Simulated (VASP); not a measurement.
# TaH (Pm-3m) in VASP: single point with PBE

Aim: the single point of TaH with PBE.

Program: VASP 6.6.1. These are calculated values, not measurements. Logs are shortened: lines on timing, memory, paths and dates and some standing lists are left out, and cuts for length are marked.

### 1 The cell of the first run

Symmetry: Pm-3m, No. 221, cubic system. Conventional cell: a = 2.859 Å, b = 2.859 Å, c = 2.859 Å, α = 90.00°, β = 90.00°, γ = 90.00°. Ta (site symmetry m-3m) has 8 H at 2.48 Å and 6 Ta at 2.86 Å within 3.3 Å. H (site symmetry m-3m) has 8 Ta at 2.48 Å and 6 H at 2.86 Å within 3.3 Å.

### 2 Single point, PBE

INCAR reads:

```
SYSTEM = TaH
PREC = Accurate ; ENCUT = 500
EDIFF = 1E-6 ; ISMEAR = 0
SIGMA = 0.1 ; LREAL = .False.
LASPH = .True. ; NELM = 120
ALGO = Normal ; ISIF = 2
LWAVE = .False. ; LCHARG = .True.
GGA = PE ; LELF = .True.
LVHAR = .True. ; NBANDS = 13
GGA_COMPAT = .False.
```

KPOINTS reads:

```
regular mesh
0
Gamma
  6 6 6
  0 0 0
```

POSCAR reads:

```
TaH
1.0
    2.8585571695      0.0000000000      0.0000000000
    0.0000000000      2.8585571695      0.0000000000
    0.0000000000      0.0000000000      2.8585571695
Ta H
1 1
Direct
    0.0000000000      0.0000000000      0.0000000000
    0.5000000000      0.5000000000      0.5000000000
```

Potentials or basis: VASP PAW PBE potentials, release 64 (Ta_pv, H).

Launch:

```sh
$ cat potpaw_PBE.64/Ta_pv/POTCAR potpaw_PBE.64/H/POTCAR > POTCAR
$ mpirun -np 1 vasp_std > vasp.out
```

OUTCAR:

```text
SYSTEM = TaH
   PREC = Accurate
   ENCUT = 500
   EDIFF = 1E-6
   ISMEAR = 0
   LREAL = .False.
   LASPH = .True.
   NELM = 120
   ISIF = 2
   GGA = PE

 ion  position               nearest neighbor table
   1  0.000  0.000  0.000-
   2  0.500  0.500  0.500-

  LATTYP: Found a simple cubic cell.
 ALAT       =     2.8585571695

  Lattice vectors:

 A1 = (   2.8585571695,   0.0000000000,   0.0000000000)
 A2 = (   0.0000000000,   2.8585571695,   0.0000000000)
 A3 = (   0.0000000000,   0.0000000000,   2.8585571695)

Analysis of symmetry for initial positions (statically):
=====================================================================
 Subroutine PRICEL returns:
 Original cell was already a primitive cell.

 Routine SETGRP: Setting up the symmetry group for a
 simple cubic supercell.

 Subroutine GETGRP returns: Found 48 space group operations
 (whereof 48 operations were pure point group operations)
 out of a pool of 48 trial point group operations.

The static configuration has the point symmetry O_h .

Analysis of symmetry for dynamics (positions and initial velocities):
=====================================================================
 Subroutine PRICEL returns:
 Original cell was already a primitive cell.

 Routine SETGRP: Setting up the symmetry group for a
 simple cubic supercell.

 Subroutine GETGRP returns: Found 48 space group operations
 (whereof 48 operations were pure point group operations)
 out of a pool of 48 trial point group operations.

The dynamic configuration has the point symmetry O_h .

 Subroutine INISYM returns: Found 48 space group operations
 (whereof 48 operations are pure point group operations),
 and found     1 'primitive' translations

----------------------------------------------------------------------------------------

                                     Primitive cell

  volume of cell :      23.3583

  direct lattice vectors                    reciprocal lattice vectors
     2.858557170  0.000000000  0.000000000     0.349826832  0.000000000  0.000000000
     0.000000000  2.858557170  0.000000000     0.000000000  0.349826832  0.000000000
     0.000000000  0.000000000  2.858557170     0.000000000  0.000000000  0.349826832

  length of vectors
     2.858557170  2.858557170  2.858557170     0.349826832  0.349826832  0.349826832

  position of ions in fractional coordinates (direct lattice)
     0.000000000  0.000000000  0.000000000
     0.500000000  0.500000000  0.500000000

  ion indices of the primitive-cell ions
   primitive index   ion index
                 1           1
                 2           2

----------------------------------------------------------------------------------------

 KPOINTS: regular mesh

Automatic generation of k-mesh.
 Grid dimensions read from file:
 generate k-points for:    6    6    6

 Generating k-lattice:

  Cartesian coordinates                     Fractional coordinates (reciprocal lattice)
     0.058304472  0.000000000  0.000000000     0.166666667  0.000000000  0.000000000
     0.000000000  0.058304472  0.000000000     0.000000000  0.166666667  0.000000000
     0.000000000  0.000000000  0.058304472     0.000000000  0.000000000  0.166666667

  Length of vectors
     0.058304472  0.058304472  0.058304472

  Shift w.r.t. Gamma in fractional coordinates (k-lattice)
     0.000000000  0.000000000  0.000000000

 Subroutine IBZKPT returns following result:
 ===========================================

 Found     20 irreducible k-points:

 Following reciprocal coordinates:
            Coordinates               Weight
  0.000000  0.000000  0.000000      1.000000
  0.166667  0.000000  0.000000      6.000000
  0.333333  0.000000  0.000000      6.000000
  0.500000  0.000000  0.000000      3.000000
  0.166667  0.166667  0.000000     12.000000
  0.333333  0.166667  0.000000     24.000000
[... 12 lines left out ...]
  0.500000  0.500000  0.333333      6.000000
  0.500000  0.500000  0.500000      1.000000
   k-points           NKPTS =     20   k-points in BZ     NKDIM =     20   number of bands    NBANDS=     13
   number of dos      NEDOS =    301   number of ions     NIONS =      2
   total plane-waves  NPLWV =  13824
   dimension x,y,z NGX =    24 NGY =   24 NGZ =   24
   dimension x,y,z NGXF=    48 NGYF=   48 NGZF=   48
   ions per type =               1   1
   NGX,Y,Z   is equivalent  to a cutoff of  13.96, 13.96, 13.96 a.u.
   NGXF,Y,Z  is equivalent  to a cutoff of  27.92, 27.92, 27.92 a.u.
 SYSTEM =  TaH
   PREC   = accura    normal or accurate (medium, high low for compatibility)
   ISTART =      0    job   : 0-new  1-cont  2-samecut
   ICHARG =      2    charge: 1-file 2-atom 10-const
   ISPIN  =      1    spin polarized calculation?
   LNONCOLLINEAR =      F non collinear calculations
   LSORBIT =      F    spin-orbit coupling
   LASPH  =      T    aspherical Exc in radial PAW
   ENCUT  =  500.0 eV  36.75 Ry    6.06 a.u.   5.21  5.21  5.21*2*pi/ulx,y,z
   NELM   =    120;   NELMIN=  2; NELMDL= -5     # of ELM steps
   EDIFF  = 0.1E-05   stopping-criterion for ELM
   LREAL  =      F    real-space projection
   EDIFFG = 0.1E-04   stopping-criterion for IOM
   NSW    =      0    number of steps for IOM
   IBRION =     -1    ionic relax: 0-MD 1-quasi-New 2-CG
   NFREE  =      0    steps in history (QN), initial steepest desc. (CG)
   ISIF   =      2    stress and relaxation
   ISYM   =      2    0-nonsym 1-usesym 2-fastsym
   POTIM  = 0.5000    time-step for ionic-motion
   TEBEG  =    0.0;   TEEND  =   0.0 temperature during run
   PSTRESS=    0.0 pullay stress
   NELECT =      12.0000    total number of electrons
   NUPDOWN=      -1.0000    fix difference up-down
   EMIN   =  10.00;   EMAX   =-10.00  energy-range for DOS
   EFERMI =   0.00;   METHOD = LEGACY
   ISMEAR =     0;   SIGMA  =   0.10  broadening in eV -4-tet -1-fermi 0-gaus
   EFERMI_NEDOS =   21; number of points for ismear=-14 and -15
   IALGO  =     38    algorithm
   IMIX   =      4    mixing-type and parameters
     AMIX     =   0.40;   BMIX     =  1.00
     AMIX_MAG =   1.60;   BMIX_MAG =  1.00
  volume/ion in A,a.u.               =      11.68        78.81
  Fermi-wavevector in a.u.,A,eV,Ry     =   1.311158  2.477729 23.390256  1.719135
  Thomas-Fermi vector in A             =   2.441639
   LORBIT       =      0    0 simple, 1 ext, 2 COOP (PROOUT), +10 PAW based schemes
   GGA     = PE    functional components
   LHFCALC =     F    Hartree Fock is set to
   AEXX    =    0.0000 exact exchange contribution
   IVDW    =     0    specifies the selected vdW correction
   LEPSILON=     F    determine dielectric tensor
   LRPA    =     F    only Hartree local field effects (RPA)
 non-spin polarized calculation
 Gauss-broadening in eV      SIGMA  =   0.10
  energy-cutoff  :      500.00
  volume of cell :       23.36
 maximum number of plane-waves:       624
 NGX is ok and might be reduce to    24

 number of electron      11.9999997 magnetization

 Free energy of the ion-electron system (eV)
  ---------------------------------------------------
  ext. energy  EPLUGINS =         0.00000000
  ---------------------------------------------------
  free energy    TOTEN  =       -13.96294116 eV

  energy without entropy =      -13.95972771  energy(sigma->0) =      -13.96133444

 E-fermi :   5.3739     XC(G=0): -11.8217

 val. band max:        5.2407006790   @ k =   0.5000   0.5000   0.3333
 cond. band min:       5.4821678183   @ k =   0.5000   0.3333   0.1667
 fundamental gap:      0.2414671393
 Fermi energy:         5.3739327342

 k-point     1 :       0.0000    0.0000    0.0000
  band No.  band energies     occupation
      1     -29.1664      2.00000
      2     -29.1664      2.00000
      3     -29.1664      2.00000
      4      -4.9413      2.00000
      5       2.2206      2.00000
      6       2.2206      2.00000
      7       9.7233      0.00000
      8       9.7233      0.00000
      9       9.7233      0.00000
     10      11.7743      0.00000
     11      16.1050      0.00000
     12      16.1050      0.00000
     13      16.1050      0.00000

 k-point     2 :       0.1667    0.0000    0.0000
  band No.  band energies     occupation
      1     -29.3815      2.00000
      2     -29.1482      2.00000
      3     -29.1482      2.00000
      4      -4.2823      2.00000
      5       2.4214      2.00000
      6       2.7175      2.00000
      7       8.5589      0.00000
      8       8.5589      0.00000
      9       9.8107      0.00000
     10      10.0614      0.00000
     11      17.3163      0.00000
     12      17.6799      0.00000
     13      17.6799      0.00000

 k-point     3 :       0.3333    0.0000    0.0000
  band No.  band energies     occupation
      1     -29.7921      2.00000
      2     -29.1115      2.00000
      3     -29.1115      2.00000
      4      -2.5631      2.00000
      5       2.2993      2.00000
      6       2.8637      2.00000
      7       6.9795      0.00000
      8       6.9795      0.00000
      9       9.9912      0.00000
     10      10.1150      0.00000
     11      17.5438      0.00000
     12      18.2874      0.00000
     13      18.7857      0.00000

 k-point     4 :       0.5000    0.0000    0.0000
  band No.  band energies     occupation
      1     -29.9884      2.00000
      2     -29.0930      2.00000
      3     -29.0930      2.00000
      4      -0.5805      2.00000
      5       0.3303      2.00000
      6       3.1103      2.00000
      7       6.3634      0.00000
      8       6.3635      0.00000
      9      10.0846      0.00000
     10      12.8231      0.00000
     11      15.4568      0.00000
     12      17.1331      0.00000
     13      18.7852      0.00000

 k-point     5 :       0.1667    0.1667    0.0000
  band No.  band energies     occupation
      1     -29.3706      2.00000
      2     -29.3504      2.00000
      3     -29.1302      2.00000
      4      -3.6788      2.00000
      5       2.6885      2.00000
      6       3.2564      2.00000
      7       6.8912      0.00000
      8       8.4600      0.00000
      9       8.9759      0.00000
     10      10.6372      0.00000
     11      15.0269      0.00000
     12      18.7866      0.00000
     13      19.1760      0.00000
[... 193 lines left out ...]
 k-point    18 :       0.5000    0.3333    0.3333
  band No.  band energies     occupation
      1     -29.8254      2.00000
      2     -29.6243      2.00000
      3     -29.6099      2.00000
      4      -0.2915      2.00000
      5       2.8552      2.00000
      6       3.2562      2.00000
      7       6.7955      0.00000
      8       7.7821      0.00000
      9       8.1555      0.00000
     10      12.1442      0.00000
     11      13.4440      0.00000
     12      18.7773      0.00000
     13      19.1170      0.00000

 k-point    19 :       0.5000    0.5000    0.3333
  band No.  band energies     occupation
      1     -29.7992      2.00000
      2     -29.7992      2.00000
      3     -29.5935      2.00000
      4       0.0920      2.00000
      5       2.7569      2.00000
      6       2.7569      2.00000
      7       5.2407      1.94046
      8       8.0931      0.00000
      9      12.1075      0.00000
     10      12.8879      0.00000
     11      12.8879      0.00000
     12      15.8608      0.00000
     13      18.7859      0.00000

 k-point    20 :       0.5000    0.5000    0.5000
  band No.  band energies     occupation
      1     -29.7738      2.00000
      2     -29.7738      2.00000
      3     -29.7738      2.00000
      4       2.0724      2.00000
      5       2.0724      2.00000
      6       2.0724      2.00000
      7       2.5860      2.00000
      8      12.1660      0.00000
      9      12.1661      0.00000
     10      13.8997      0.00000
     11      13.8997      0.00000
     12      13.8997      0.00000
     13      18.7601      0.00000

------------------------ aborting loop because EDIFF is reached ----------------------------------------

  FORCE on cell =-STRESS in cart. coord.  units (eV):
  Direction    XX          YY          ZZ          XY          YZ          ZX
  --------------------------------------------------------------------------------------
  -------------------------------------------------------------------------------------
  Total       -1.9635970     -1.9635970     -1.9635970      0.0000000     -0.0000000      0.0000000
  in kB     -134.6859537   -134.6859537   -134.6859537      0.0000000     -0.0000000      0.0000000
  external PRESSURE =    -134.6859537 kB  Pullay stress =       0.0000000 kB

 VOLUME and BASIS-vectors are now :
 -----------------------------------------------------------------------------
  energy-cutoff  :      500.00
  volume of cell :       23.36
      direct lattice vectors                 reciprocal lattice vectors
     2.858557170  0.000000000  0.000000000     0.349826832  0.000000000  0.000000000
     0.000000000  2.858557170  0.000000000     0.000000000  0.349826832  0.000000000
     0.000000000  0.000000000  2.858557170     0.000000000  0.000000000  0.349826832

 POSITION                                       TOTAL-FORCE (eV/Angst)
 -----------------------------------------------------------------------------------
      0.00000      0.00000      0.00000         0.000000      0.000000      0.000000
      1.42928      1.42928      1.42928         0.000000      0.000000      0.000000
 -----------------------------------------------------------------------------------
    total drift:                                0.000000      0.000000      0.000000

  FREE ENERGIE OF THE ION-ELECTRON SYSTEM (eV)
  ---------------------------------------------------
  free  energy   TOTEN  =       -13.9629411625 eV

  energy  without entropy=      -13.9597277137  energy(sigma->0) =      -13.96133444
```

Run time: 6.4 s. Hardware: 1 thread of Intel Xeon (Emerald Rapids), shared host; peak memory 0.14 GiB.

Results:

* Free energy: -13.9629 eV
* Pressure: -13.5 GPa
* Band gap on the k mesh: zero (bands 6 and 7 overlap by 4.60 eV)

Caveat: the k points lie up to 0.37 Å⁻¹ apart, too coarse for converged energies and pressures of a metal; spin-orbit coupling is left out, which moves the levels of the heavy elements.

The gap in the log of VASP goes by the Fermi energy; the results here count the filled bands.